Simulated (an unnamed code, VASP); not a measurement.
# One calculation of Si, two programs

```
Si
1.0
     3.83213    0.00000    0.00000
    -1.91606    3.31872    0.00000
     0.00000    0.00000    6.34122
Si
4
Direct
  0.33333 0.66667 0.00056
  0.66667 0.33333 0.50056
  0.33333 0.66667 0.37444
  0.66667 0.33333 0.87444
```

Alike in both runs: task single point; functional PBE0; k mesh 6 × 6 × 4; no spin polarisation.

```csv
,VASP,unnamed code
version,VASP 6.6.1,unnamed code
potentials or method,"VASP PAW PBE potentials, release 64 (Si)","plane waves, PAW"
plane-wave cutoff (eV),520,420
occupations,"gaussian, width 0.01 eV",fixed
valence electrons in the cell,16,16
```

VASP gave:

```
gap on the k mesh at the Fermi level (eV)                     : 1.66
pressure (GPa)                                                : -0.7
traceless stress, the component that is largest in VASP (GPa) : -0.26
rms of the force components (eV/Å)                            : 0.010
```

Problem. Which values does the unnamed code return?

Solution. gap on the k mesh at the Fermi level (eV): 1.63; pressure (GPa): -0.4; traceless stress, the component that is largest in VASP (GPa): -0.25; rms of the force components (eV/Å): 0.009.

Atom by atom the forces differ by 0.001 eV/Å (rms over components). The unnamed code's warnings: stress exchange threshold loose, stress scf threshold loose.

Time and hardware:

- unnamed code: 23 s of wall time on 4 threads of an AMD EPYC 9R45 (Zen 5), started by `dft run input.yaml --threads 4 --pin off --max-ram 7372MiB --backend cpu --events-out ev --progress --plain --runs-dir out`.

Each run was timed once on a host shared with other jobs, which can slow it. A run may also have computed things that aren't shown. The unnamed code was a development build. These times show the scale of the cost.
